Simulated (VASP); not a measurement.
Here is a VASP 6.6.1 calculation.

Contents of INCAR:

```
SYSTEM = PaS
PREC     = Accurate       ! precision mode
ENCUT    = 500            ! plane-wave cutoff, eV
EDIFF    = 1E-6           ! SCF threshold, eV
ISMEAR   = 0              ! smearing method
SIGMA    = 0.05           ! smearing width, eV
LREAL    = .FALSE.        ! projectors in reciprocal space
LASPH    = .TRUE.         ! aspherical terms in the spheres
NELM     = 200            ! most SCF steps
ALGO     = Normal         ! electronic algorithm
ISIF     = 2              ! what is computed and relaxed
LWAVE    = .FALSE.        ! write WAVECAR
LCHARG   = .FALSE.        ! write CHGCAR
ISPIN    = 2              ! spin polarisation
MAGMOM   = 0.33 0         ! initial moments
LORBIT   = 11             ! projections on sites
LMAXMIX  = 6              ! l up to which the mixer works
GGA      = PS             ! functional
NBANDS   = 20             ! bands
GGA_COMPAT= .FALSE.
```

KPOINTS

```
regular mesh
0
G
  10 10 10
  0 0 0
```

The input POSCAR:

```
PaS
1.0
    0.0000000000      2.7223744757      2.7223744757
    2.7223744757      0.0000000000      2.7223744757
    2.7223744757      2.7223744757      0.0000000000
Pa S
1 1
Direct
    0.5000000000      0.5000000000      0.5000000000
    0.0000000000      0.0000000000      0.0000000000
```

Potentials or basis: VASP PAW PBE potentials, release 64 (Pa, S).

Run with:

```bash
$ cat potpaw_PBE.64/Pa/POTCAR potpaw_PBE.64/S/POTCAR > POTCAR
$ mpirun -np 1 vasp_std > vasp.out
```

Problem. What does it give for the net moment?

Solution. 0.00 μB per cell.

Problem. Estimate the pressure.

Solution. -0.4 GPa.

Caveat: the PAW data sets were made with another functional, which shifts forces and pressure a little.

Cost: the PBEsol single point behind this (2 atoms in its input) took 1.9 min on one MPI rank of Intel Xeon 8259CL. The host was shared with other jobs.
